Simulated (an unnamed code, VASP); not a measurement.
**CoO in VASP and in the unnamed code**

INCAR

```
SYSTEM = CoO
  ALGO = Normal
  EDIFF = 1E-6
  ENCUT = 700
  GGA = PE
  GGA_COMPAT = .False.
  ISIF = 2
  ISMEAR = 0
  ISPIN = 2
  LASPH = .True.
  LCHARG = .False.
  LDAU = .True.
  LDAUJ = 0 0
  LDAUL = 2 -1
  LDAUPRINT = 1
  LDAUTYPE = 2
  LDAUU = 3.32 0
  LMAXMIX = 4
  LORBIT = 11
  LREAL = .False.
  LWAVE = .False.
  MAGMOM = 2.6 0.23
  NBANDS = 22
  NELM = 200
  PREC = Accurate
  SIGMA = 0.05
```

Contents of KPOINTS:

```
k-points
0
Gamma
  12 12 12
  0 0 0
```

File POSCAR:

```
CoO
1.0
    1.5054695445      0.8691832468      2.4399269062
   -1.5054695445      0.8691832468      2.4399269062
    0.0000000000     -1.7383664936      2.4399269062
Co O
1 1
Direct
    0.0166061147     -0.0166061147      0.0000000000
    0.5000000000      0.5000000000      0.5000000000
```

Input for the unnamed code:

```yaml
crystal:
  lattice:
    - [1.5054695445, 0.8691832468, 2.4399269062]
    - [-1.5054695445, 0.8691832468, 2.4399269062]
    - [0.0, -1.7383664936, 2.4399269062]
  atoms:
    - { symbol: Co, position: [0.0166061147, -0.0166061147, 0.0], spin: 2.6 }
    - { symbol: O, position: [0.5, 0.5, 0.5], spin: 0.23 }
magnetization:
  spin_polarized: true
basis:
  ecutwfc: 420
  fft_grid_basis: typed
kpoints:
  mp_grid: { grid: [12, 12, 12] }
hamiltonian:
  xc: pbe
  hubbard: { sites: [{ species: Co, l: d, u_eff: 3.32 }] }
scf:
  occupations: { method: gaussian, width: 0.05 }
output:
  forces: true
  stress: true
  eigenvalues: true
  bader: true
  write_density: true
  volumetric_format: npy
  populations: true
```

Alike in both runs: task single point; functional PBE; k mesh 12 × 12 × 12; occupations gaussian, width 0.05 eV; collinear spin; Hubbard terms Co d U = 3.32 eV.

```csv
,VASP,unnamed code
version,VASP 6.6.1,unnamed code
potentials or method,"VASP PAW PBE potentials, release 64 (Co_sv, O)","scalar-relativistic, plane waves, PAW"
plane-wave cutoff (eV),700,420
valence electrons in the cell,23,23
```

|  | VASP | unnamed code | unnamed code less VASP |
| --- | --- | --- | --- |
| pressure (GPa) | 2.9 | 10.7 | +7.86 |
| traceless stress, the component that is largest in VASP (GPa) | -2.71 | 0.36 | +3.062 |
| rms of the force components (eV/Å) | 0.139 | 0.163 | +0.0233 |
| net moment per atom (μB) | 1.50 | 1.50 | 0.000 |
| size of the moment on the site where the two differ most (μB) | 2.68 | 2.58 | -0.100 |

Site moments also hang on the region over which each program counts them. The programs project onto different local orbitals, so the same U acts differently, and such runs can settle in different states. Atom by atom the forces differ by 0.023 eV/Å (rms over components). The unnamed code's warnings: negative dielectric reading.

Time and hardware:

- unnamed code: 5.1 min of wall time on 2 threads of an Intel Xeon Platinum 8259CL (Skylake/Cascade Lake), started by `dft run input.yaml --threads 2 --pin off --max-ram 4096MiB --backend cpu --events-out ev --progress --plain --runs-dir out`.

Each run was timed once on a shared host, so it is rough. A run may also have computed things that aren't shown. The unnamed code was a development build. These times show the scale of the cost.
